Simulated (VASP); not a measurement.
# Hf4B3 (P4mm) in VASP: single point with PBE

Aim: the single point of Hf4B3 with PBE.

Program: VASP 6.6.1. These are calculated values, not measurements. Logs are shortened: lines on timing, memory, paths and dates and some standing lists are left out, and cuts for length are marked.

## Step 1: The cell of the first run

Symmetry: P4mm, No. 99, tetragonal system. Conventional cell: a = 4.030 Å, b = 4.030 Å, c = 6.756 Å, α = 90.00°, β = 90.00°, γ = 90.00°. Within 3.2 Å of Hf (site symmetry 4mm) lie 5 B at 2.39 to 2.55 Å and 4 Hf at 2.86 Å. Hf (site symmetry 4mm) has 4 B at 2.74 Å and 8 Hf at 2.86 to 3.15 Å within 3.6 Å. Within 3.4 Å of Hf (site symmetry 2mm) lie 3 B at 2.47 to 2.61 Å and 8 Hf at 2.85 to 3.38 Å. Within 2.9 Å of B (site symmetry 4mm) lie 4 B at 2.17 Å and 5 Hf at 2.39 to 2.61 Å. Within 2.9 Å of B (site symmetry 2mm) lie 6 B at 2.17 to 2.85 Å and 5 Hf at 2.47 to 2.74 Å.

The cell was generated, and may not be a known phase.

## Step 2: Single point, PBE

The input, INCAR:

```
SYSTEM = Hf4B3
  PREC = Accurate
  ENCUT = 500
  EDIFF = 1E-6
  ISMEAR = 0
  SIGMA = 0.2
  LREAL = .False.
  LASPH = .True.
  NELM = 120
  ALGO = Normal
  ISIF = 2
  LWAVE = .False.
  LCHARG = .False.
  GGA = PE
  NBANDS = 34
  GGA_COMPAT = .False.
```

The input, KPOINTS:

```
Automatic mesh
0
Gamma
  4 4 3
  0 0 0
```

The input, POSCAR:

```
Hf4B3
1.0
    4.0296347447      0.0000000000      0.0000000000
    0.0000000000      4.0296347447      0.0000000000
    0.0000000000      0.0000000000      6.7563033759
Hf B
4 3
Direct
    0.5000000000      0.5000000000     -0.0802138694
    0.0000000000      0.0000000000     -0.0375916875
    0.5000000000      0.0000000000      0.3214213292
    0.0000000000      0.5000000000      0.3214213292
    0.5000000000      0.5000000000      0.5662753762
    0.5000000000      0.0000000000      0.6874163511
    0.0000000000      0.5000000000      0.6874163511
```

Potentials or basis: VASP PAW PBE potentials, release 64 (Hf_pv, B).

The run is started by

```bash
$ cat potpaw_PBE.64/Hf_pv/POTCAR potpaw_PBE.64/B/POTCAR > POTCAR
$ mpirun -np 1 vasp_std > vasp.out
```

OUTCAR:

```text
SYSTEM = Hf4B3
   PREC = Accurate
   ENCUT = 500
   EDIFF = 1E-6
   ISMEAR = 0
   LREAL = .False.
   LASPH = .True.
   NELM = 120
   ISIF = 2
   GGA = PE

 ion  position               nearest neighbor table
   1  0.500  0.500  0.920-   5 2.39   6 2.55   7 2.55   6 2.55   7 2.55   2 2.86   2 2.86   2 2.86
                             2 2.86   4 3.38   4 3.38   3 3.38   3 3.38
   2  0.000  0.000  0.962-   6 2.74   7 2.74   7 2.74   6 2.74   1 2.86   1 2.86   1 2.86   1 2.86
                             3 3.15   3 3.15   4 3.15   4 3.15
   3  0.500  0.000  0.321-   6 2.47   5 2.61   5 2.61   4 2.85   4 2.85   4 2.85   4 2.85   2 3.15
                             2 3.15   1 3.38   1 3.38
   4  0.000  0.500  0.321-   7 2.47   5 2.61   5 2.61   3 2.85   3 2.85   3 2.85   3 2.85   2 3.15
                             2 3.15   1 3.38   1 3.38
   5  0.500  0.500  0.566-   1 2.39   3 2.61   4 2.61   3 2.61   4 2.61
   6  0.500  0.000  0.687-   3 2.47   1 2.55   1 2.55   2 2.74   2 2.74
   7  0.000  0.500  0.687-   4 2.47   1 2.55   1 2.55   2 2.74   2 2.74

  LATTYP: Found a simple tetragonal cell.
 ALAT       =     4.0296347447
 C/A-ratio  =     1.6766540404

  Lattice vectors:

 A1 = (   4.0296347447,   0.0000000000,   0.0000000000)
 A2 = (   0.0000000000,   4.0296347447,   0.0000000000)
 A3 = (   0.0000000000,   0.0000000000,   6.7563033759)

Analysis of symmetry for initial positions (statically):
=====================================================================
 Subroutine PRICEL returns:
 Original cell was already a primitive cell.

 Routine SETGRP: Setting up the symmetry group for a
 simple tetragonal supercell.

 Subroutine GETGRP returns: Found  8 space group operations
 (whereof  8 operations were pure point group operations)
 out of a pool of 16 trial point group operations.

The static configuration has the point symmetry C_4v.

Analysis of symmetry for dynamics (positions and initial velocities):
=====================================================================
 Subroutine PRICEL returns:
 Original cell was already a primitive cell.

 Routine SETGRP: Setting up the symmetry group for a
 simple tetragonal supercell.

 Subroutine GETGRP returns: Found  8 space group operations
 (whereof  8 operations were pure point group operations)
 out of a pool of 16 trial point group operations.

The dynamic configuration has the point symmetry C_4v.

 Subroutine INISYM returns: Found  8 space group operations
 (whereof  8 operations are pure point group operations),
 and found     1 'primitive' translations

----------------------------------------------------------------------------------------

                                     Primitive cell

  volume of cell :     109.7086

  direct lattice vectors                    reciprocal lattice vectors
     4.029634745  0.000000000  0.000000000     0.248161450  0.000000000  0.000000000
     0.000000000  4.029634745  0.000000000     0.000000000  0.248161450  0.000000000
     0.000000000  0.000000000  6.756303376     0.000000000  0.000000000  0.148009932

  length of vectors
     4.029634745  4.029634745  6.756303376     0.248161450  0.248161450  0.148009932

  position of ions in fractional coordinates (direct lattice)
     0.500000000  0.500000000  0.919786131
     0.000000000  0.000000000  0.962408313
     0.500000000  0.000000000  0.321421329
     0.000000000  0.500000000  0.321421329
     0.500000000  0.500000000  0.566275376
     0.500000000  0.000000000  0.687416351
     0.000000000  0.500000000  0.687416351

  ion indices of the primitive-cell ions
   primitive index   ion index
                 1           1
                 2           2
                 3           3
                 4           4
                 5           5
                 6           6
                 7           7

----------------------------------------------------------------------------------------

 KPOINTS: Automatic mesh

Automatic generation of k-mesh.
 Grid dimensions read from file:
 generate k-points for:    4    4    3

 Generating k-lattice:

  Cartesian coordinates                     Fractional coordinates (reciprocal lattice)
     0.062040362  0.000000000  0.000000000     0.250000000  0.000000000  0.000000000
     0.000000000  0.062040362  0.000000000     0.000000000  0.250000000  0.000000000
     0.000000000  0.000000000  0.049336644     0.000000000  0.000000000  0.333333333

  Length of vectors
     0.062040362  0.062040362  0.049336644

  Shift w.r.t. Gamma in fractional coordinates (k-lattice)
     0.000000000  0.000000000  0.000000000

 Subroutine IBZKPT returns following result:
 ===========================================

 Found     12 irreducible k-points:

 Following reciprocal coordinates:
            Coordinates               Weight
  0.000000  0.000000  0.000000      1.000000
  0.250000  0.000000  0.000000      4.000000
  0.500000  0.000000  0.000000      2.000000
  0.250000  0.250000  0.000000      4.000000
  0.500000  0.250000  0.000000      4.000000
  0.500000  0.500000  0.000000      1.000000
  0.000000  0.000000  0.333333      2.000000
  0.250000  0.000000  0.333333      8.000000
  0.500000  0.000000  0.333333      4.000000
  0.250000  0.250000  0.333333      8.000000
  0.500000  0.250000  0.333333      8.000000
  0.500000  0.500000  0.333333      2.000000
   k-points           NKPTS =     12   k-points in BZ     NKDIM =     12   number of bands    NBANDS=     34
   number of dos      NEDOS =    301   number of ions     NIONS =      7
   total plane-waves  NPLWV =  45000
   dimension x,y,z NGX =    30 NGY =   30 NGZ =   50
   dimension x,y,z NGXF=    60 NGYF=   60 NGZF=  100
   ions per type =               4   3
   NGX,Y,Z   is equivalent  to a cutoff of  12.38, 12.38, 12.30 a.u.
   NGXF,Y,Z  is equivalent  to a cutoff of  24.75, 24.75, 24.61 a.u.
 SYSTEM =  Hf4B3
   PREC   = accura    normal or accurate (medium, high low for compatibility)
   ISTART =      0    job   : 0-new  1-cont  2-samecut
   ICHARG =      2    charge: 1-file 2-atom 10-const
   ISPIN  =      1    spin polarized calculation?
   LNONCOLLINEAR =      F non collinear calculations
   LSORBIT =      F    spin-orbit coupling
   LASPH  =      T    aspherical Exc in radial PAW
   ENCUT  =  500.0 eV  36.75 Ry    6.06 a.u.   7.35  7.35 12.32*2*pi/ulx,y,z
   NELM   =    120;   NELMIN=  2; NELMDL= -5     # of ELM steps
   EDIFF  = 0.1E-05   stopping-criterion for ELM
   LREAL  =      F    real-space projection
   EDIFFG = 0.1E-04   stopping-criterion for IOM
   NSW    =      0    number of steps for IOM
   IBRION =     -1    ionic relax: 0-MD 1-quasi-New 2-CG
   NFREE  =      0    steps in history (QN), initial steepest desc. (CG)
   ISIF   =      2    stress and relaxation
   ISYM   =      2    0-nonsym 1-usesym 2-fastsym
   POTIM  = 0.5000    time-step for ionic-motion
   TEBEG  =    0.0;   TEEND  =   0.0 temperature during run
   PSTRESS=    0.0 pullay stress
   NELECT =      49.0000    total number of electrons
   NUPDOWN=      -1.0000    fix difference up-down
   EMIN   =  10.00;   EMAX   =-10.00  energy-range for DOS
   EFERMI =   0.00;   METHOD = LEGACY
   ISMEAR =     0;   SIGMA  =   0.20  broadening in eV -4-tet -1-fermi 0-gaus
   EFERMI_NEDOS =   21; number of points for ismear=-14 and -15
   IALGO  =     38    algorithm
   IMIX   =      4    mixing-type and parameters
     AMIX     =   0.40;   BMIX     =  1.00
     AMIX_MAG =   1.60;   BMIX_MAG =  1.00
  volume/ion in A,a.u.               =      15.67       105.76
  Fermi-wavevector in a.u.,A,eV,Ry     =   1.251392  2.364788 21.306476  1.565982
  Thomas-Fermi vector in A             =   2.385342
   LORBIT       =      0    0 simple, 1 ext, 2 COOP (PROOUT), +10 PAW based schemes
   GGA     = PE    functional components
   LHFCALC =     F    Hartree Fock is set to
   AEXX    =    0.0000 exact exchange contribution
   IVDW    =     0    specifies the selected vdW correction
   LEPSILON=     F    determine dielectric tensor
   LRPA    =     F    only Hartree local field effects (RPA)
 non-spin polarized calculation
 Gauss-broadening in eV      SIGMA  =   0.20
  energy-cutoff  :      500.00
  volume of cell :      109.71
 maximum number of plane-waves:      2841
 NGX is ok and might be reduce to    30

 number of electron      49.0000005 magnetization

 Free energy of the ion-electron system (eV)
  ---------------------------------------------------
  ext. energy  EPLUGINS =         0.00000000
  ---------------------------------------------------
  free energy    TOTEN  =       -56.54027711 eV

  energy without entropy =      -56.41977661  energy(sigma->0) =      -56.48002686

 E-fermi :   5.0248     XC(G=0): -11.4669

 val. band max:        5.0230854179   @ k =   0.2500   0.0000   0.0000
 cond. band min:       5.0854892043   @ k =   0.5000   0.5000   0.0000
 fundamental gap:      0.0624037864
 Fermi energy:         5.0247514275

 k-point     1 :       0.0000    0.0000    0.0000
  band No.  band energies     occupation
      1     -25.6582      2.00000
      2     -25.6582      2.00000
      3     -25.4613      2.00000
      4     -25.4613      2.00000
      5     -25.3495      2.00000
      6     -24.9343      2.00000
[... 26 lines left out ...]
     33       8.5619      0.00000
     34      10.3001      0.00000

 k-point     2 :       0.2500    0.0000    0.0000
  band No.  band energies     occupation
      1     -25.5556      2.00000
      2     -25.5301      2.00000
      3     -25.3904      2.00000
      4     -25.3326      2.00000
      5     -25.2628      2.00000
      6     -25.0042      2.00000
[... 26 lines left out ...]
     33       9.3457      0.00000
     34       9.6874      0.00000
[... 331 lines left out ...]
     33       8.7064      0.00000
     34       8.9729      0.00000

 k-point    12 :       0.5000    0.5000    0.3333
  band No.  band energies     occupation
      1     -25.8025      2.00000
      2     -25.8025      2.00000
      3     -25.6931      2.00000
      4     -25.6768      2.00000
      5     -25.0895      2.00000
      6     -24.9842      2.00000
[... 26 lines left out ...]
     33       9.8033      0.00000
     34       9.8439      0.00000

------------------------ aborting loop because EDIFF is reached ----------------------------------------

  FORCE on cell =-STRESS in cart. coord.  units (eV):
  Direction    XX          YY          ZZ          XY          YZ          ZX
  --------------------------------------------------------------------------------------
  -------------------------------------------------------------------------------------
  Total       -0.4640877     -0.4640877     -0.0925966      0.0000000      0.0000000      0.0000000
  in kB       -6.7775090     -6.7775090     -1.3522752      0.0000000      0.0000000      0.0000000
  external PRESSURE =      -4.9690978 kB  Pullay stress =       0.0000000 kB

 VOLUME and BASIS-vectors are now :
 -----------------------------------------------------------------------------
  energy-cutoff  :      500.00
  volume of cell :      109.71
      direct lattice vectors                 reciprocal lattice vectors
     4.029634745  0.000000000  0.000000000     0.248161450  0.000000000  0.000000000
     0.000000000  4.029634745  0.000000000     0.000000000  0.248161450  0.000000000
     0.000000000  0.000000000  6.756303376     0.000000000  0.000000000  0.148009932

 POSITION                                       TOTAL-FORCE (eV/Angst)
 -----------------------------------------------------------------------------------
      2.01482      2.01482      6.21435         0.000000      0.000000      0.099111
      0.00000      0.00000      6.50232         0.000000     -0.000000      0.061597
      2.01482      0.00000      2.17162         0.000000     -0.000000     -0.054284
      0.00000      2.01482      2.17162         0.000000     -0.000000     -0.054284
      2.01482      2.01482      3.82593         0.000000     -0.000000     -0.041959
      2.01482      0.00000      4.64439         0.000000     -0.000000     -0.005090
      0.00000      2.01482      4.64439         0.000000     -0.000000     -0.005090
 -----------------------------------------------------------------------------------
    total drift:                                0.000000     -0.000000     -0.000490

  FREE ENERGIE OF THE ION-ELECTRON SYSTEM (eV)
  ---------------------------------------------------
  free  energy   TOTEN  =       -56.5402771061 eV

  energy  without entropy=      -56.4197766080  energy(sigma->0) =      -56.48002686
```

Run time: 66 s. Hardware: 1 thread of Intel Xeon 8481C, shared host; peak memory 0.21 GiB.

Results:

```
Free energy            : -56.5403 eV
Pressure               : -0.5 GPa
Largest force          : 0.099 eV/Å
Band gap on the k mesh : zero (an odd number of electrons rules out a gap without spin polarisation)
```

Forces on the atoms (eV/Å):
```
Hf   0.000  0.000  0.099
Hf   0.000  0.000  0.062
Hf   0.000  0.000 -0.054
Hf   0.000  0.000 -0.054
B    0.000  0.000 -0.042
B    0.000  0.000 -0.005
B    0.000  0.000 -0.005
```

Caveat: the k points lie up to 0.39 Å⁻¹ apart, too coarse for converged energies and pressures of a metal; spin-orbit coupling is left out, which moves the levels of the heavy elements; an odd number of electrons without spin polarisation forces a metal; a magnetic or distorted state may lie lower.

The gap in the log of VASP goes by the Fermi energy; the results here count the filled bands.